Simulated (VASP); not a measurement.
Here is a VASP 6.6.1 calculation.

The input INCAR:

```
SYSTEM = Cr
ALGO = Normal ; EDIFF = 1E-6
ENCUT = 520 ; GGA = PE
ISIF = 2 ; ISMEAR = -1
LASPH = .True. ; LCHARG = .False.
LREAL = .False. ; LWAVE = .False.
NBANDS = 19 ; NELM = 80
PREC = Accurate ; SIGMA = 0.05
```

The input KPOINTS:

```
k-points
0
Gamma
  11 11 11
  0 0 0
```

The input POSCAR:

```
Cr
1.0
    2.9185693040      0.0000000000      0.0000000000
    0.0000000000      2.9185693040      0.0000000000
    0.0000000000      0.0000000000      2.9185693040
Cr
2
Direct
    0.0000000000      0.0000000000      0.0000000000
    0.5000000000      0.5000000000      0.5000000000
```

Potentials or basis: VASP PAW PBE potentials, release 64 (Cr_pv).

Launch:

```sh
$ cat potpaw_PBE.64/Cr_pv/POTCAR > POTCAR
$ mpirun -np 1 vasp_std > vasp.out
```

Estimate the pressure.

-16.6 GPa.

What does it give for the band gap on the k mesh?

Zero (bands 12 and 13 overlap by 0.89 eV).

Caveat: the cell stands under tension; the run has no spin polarisation. Spin polarisation is off, so any magnetic state and its effect on volume and gap are missing.

Timing: the PBE single point behind this (2 atoms in its input) took 24 s of wall time on one MPI rank of Intel Xeon Platinum 8259CL (Skylake/Cascade Lake). The host was shared with other jobs, which can slow a run.
